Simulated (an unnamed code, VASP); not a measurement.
## C12O in VASP and in the unnamed code

INCAR

```
SYSTEM = C12O
  PREC = Accurate
  ENCUT = 520
  EDIFF = 1E-6
  ISMEAR = 0
  SIGMA = 0.05
  LREAL = .False.
  LASPH = .True.
  NELM = 150
  ALGO = Normal
  ISIF = 2
  LWAVE = .False.
  LCHARG = .False.
  ISPIN = 2
  MAGMOM = 0 0 0 0 0 0 0 0 0 0 0 0 2
  LORBIT = 11
  LDIPOL = .True.
  IDIPOL = 3
  DIPOL = 0.5 0.5 0.308
  GGA = PE
  IVDW = 12
  NBANDS = 43
  KPAR = 4
```

KPOINTS

```
Automatic mesh
0
Gamma
  6 8 1
  0 0 0
```

Contents of POSCAR:

```
C12O
1.0
    4.9299148963      0.0000000000      0.0000000000
   -1.2324787241      3.4327787819      0.0000000000
    0.0000000000      0.0000000000     22.1276625031
C O
12 1
Direct
    0.4018120009      0.6072480036      0.1807692068
    0.9018120009      0.6072480036      0.1807692068
    0.1626401228      0.6505604911      0.2122169989
    0.6626401228      0.6505604911      0.2122169989
    0.1840380627      0.7361522510      0.2751465463
    0.6840380627      0.7361522510      0.2751465463
    0.4447372308      0.7789332711      0.3057968183
    0.9447372308      0.7789332711      0.3057968183
    0.4674579551      0.8697886350      0.3715806627
    0.9674579551      0.8697886350      0.3715806627
    0.2271532874      0.9085389204      0.3989423872
    0.7271532874      0.9085389204      0.3989423872
    0.2271532874      1.1585389204      0.5119231415
```

Input for the unnamed code:

```yaml
crystal:
  lattice:
    - [4.9299148963, 0.0, 0.0]
    - [-1.2324787241, 3.4327787819, 0.0]
    - [0.0, 0.0, 22.1276625031]
  atoms:
    - { symbol: C, position: [0.4018120009, 0.6072480036, 0.1807692068] }
    - { symbol: C, position: [0.9018120009, 0.6072480036, 0.1807692068] }
    - { symbol: C, position: [0.1626401228, 0.6505604911, 0.2122169989] }
    - { symbol: C, position: [0.6626401228, 0.6505604911, 0.2122169989] }
    - { symbol: C, position: [0.1840380627, 0.736152251, 0.2751465463] }
    - { symbol: C, position: [0.6840380627, 0.736152251, 0.2751465463] }
    - { symbol: C, position: [0.4447372308, 0.7789332711, 0.3057968183] }
    - { symbol: C, position: [0.9447372308, 0.7789332711, 0.3057968183] }
    - { symbol: C, position: [0.4674579551, 0.869788635, 0.3715806627] }
    - { symbol: C, position: [0.9674579551, 0.869788635, 0.3715806627] }
    - { symbol: C, position: [0.2271532874, 0.9085389204, 0.3989423872] }
    - { symbol: C, position: [0.7271532874, 0.9085389204, 0.3989423872] }
    - { symbol: O, position: [0.2271532874, 1.1585389204, 0.5119231415], spin: 2.0 }
basis:
  ecutwfc: 420
kpoints:
  mp_grid: { grid: [6, 8, 1] }
hamiltonian:
  xc: pbe
  pseudopotentials: { kind: paw, paw: { folder: soft_1 } }
  dispersion: d3bj
scf:
  occupations: { method: gaussian, width: 0.05 }
output:
  forces: true
  eigenvalues: true
  populations: true
  write_density: true
  write_potential: true
  elf: true
  volumetric_format: npy
magnetization:
  spin_polarized: true
efield:
  axis: 3
  dipole_correction: true
  ramp_width: 0.04
```

Alike in both runs: task single point; functional PBE; dispersion D3(BJ); k mesh 6 × 8 × 1; occupations gaussian, width 0.05 eV; collinear spin.

```csv
,VASP,unnamed code
version,VASP 6.6.1,unnamed code
potentials or method,"VASP PAW PBE potentials, release 64 (C, O)","scalar-relativistic, plane waves, PAW"
plane-wave cutoff (eV),520,420
valence electrons in the cell,54,54
```

```tsv
	VASP	unnamed code	unnamed code less VASP
rms of the force components (eV/Å)	0.934	1.085	+0.1509
net moment per atom (μB)	0.18	0.15	-0.026
size of the moment on the site where the two differ most (μB)	0.01	0.44	+0.433
```

Site moments also hang on the region over which each program counts them. Atom by atom the forces differ by 0.206 eV/Å (rms over components). The unnamed code's warnings: stability check not made, xc potential rough in thin density.

Time and hardware:

- unnamed code: 9.5 min of wall time on 2 threads of an Arm Neoverse N1, started by `dft run input.yaml --threads 2 --pin off --max-ram 6144MiB --backend cpu --events-out ev --progress --plain --runs-dir out`.

Each time is that of a single run on a shared host, so it is rough. A run may also have computed things that aren't shown. The unnamed code was a development build. These times show the scale of the cost.
